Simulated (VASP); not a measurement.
Si: single point with PBE+D3(BJ)

Crystal: Si.

```
CELL_PARAMETERS angstrom
0.00000 2.73760 2.73760
2.73760 0.00000 2.73760
2.73760 2.73760 0.00000
ATOMIC_POSITIONS crystal
Si 0.75000 0.75000 0.75000
Si 0.50000 0.50000 0.50000
```

```json
{
  "Program": "VASP 6.6.1",
  "Task": "single point",
  "Functional": "PBE",
  "Dispersion": "D3(BJ)",
  "Potentials or basis": "VASP PAW PBE potentials, release 64 (Si)",
  "Cutoff": "500 eV",
  "k mesh": "12 × 12 × 12",
  "Occupations": "gaussian, width 0.02 eV",
  "Spin": "no spin polarisation"
}
```

* Pressure: -2.6 GPa
* Band gap on the k mesh: 0.62 eV (least direct gap 2.56 eV)
* Dispersion energy per atom: -0.307 eV

Levels at points of the mesh, in eV from the valence-band top:
| k point | band 2 | band 3 | band 4 | band 5 | band 6 | band 7 |
| --- | --- | --- | --- | --- | --- | --- |
| (0.00, 0.00, 0.00) | 0.00 | 0.00 | 0.00 | 2.56 | 2.56 | 2.56 |
| (0.50, 0.00, 0.00) | -6.85 | -1.18 | -1.18 | 1.45 | 3.35 | 3.35 |
| (0.50, 0.50, 0.00) | -7.73 | -2.78 | -2.78 | 0.76 | 0.76 | 9.91 |

Run time: 22 s on 1 thread of Intel Xeon 8481C, on a shared host, peak memory 0.17 GiB.

A k mesh can miss the band edges.
